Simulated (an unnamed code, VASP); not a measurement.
**One calculation of Ga2O3, two programs**

```
Ga O
1.0
     5.98233   -1.48755    0.00000
     5.98233    1.48755    0.00000
    -1.35770    0.00000    5.51508
Ga O
4 6
Direct
  0.34134 0.34134 0.68598
  0.65866 0.65866 0.31402
  0.90950 0.90950 0.20540
  0.09050 0.09050 0.79460
  0.50410 0.50410 0.74340
  0.49590 0.49590 0.25660
  0.82670 0.82670 0.43680
  0.17330 0.17330 0.56320
  0.83550 0.83550 0.89020
  0.16450 0.16450 0.10980
```

Alike in both runs: task single point; functional revPBE; k mesh 9 × 9 × 5; occupations fermi-dirac, width 0.05 eV; no spin polarisation.

|  | VASP | unnamed code |
| --- | --- | --- |
| version | VASP 6.6.1 | unnamed code |
| potentials or method | VASP PAW PBE potentials, release 64 (Ga_d, O) | unnamed-code PAW |
| plane-wave cutoff (eV) | 520 | 420 |
| valence electrons in the cell | 88 | 88 |

The unnamed code gave:

- gap on the k mesh at the Fermi level (eV): 3.09
- least direct gap on the mesh (eV): 3.09
- rms of the force components (eV/Å): 0.246

Problem. What did VASP give for the same quantities?

Solution. gap on the k mesh at the Fermi level (eV): 3.09; least direct gap on the mesh (eV): 3.09; rms of the force components (eV/Å): 0.239.

VASP's potentials were made for PBE, not for revPBE. Atom by atom the forces differ by 0.025 eV/Å (rms over components). With one functional, cell and mesh, what is left measures potentials, basis and numerics.

Noted on the unnamed code's run: odd divisions of the mesh miss points on the zone boundary, where band edges often lie, so the gap on the mesh can be too wide.

How long it took:

- unnamed code: 18 s of wall time on 2 threads of an Arm Neoverse V1, started by `dft run input.yaml --threads 2 --pin off --max-ram 5120MiB --backend cpu --events-out ev --progress --plain --runs-dir out`.

Each run was timed once on a host shared with other jobs, which can slow it. A time includes anything else that the run computed. The unnamed code was a development build. These times show the scale of the cost.
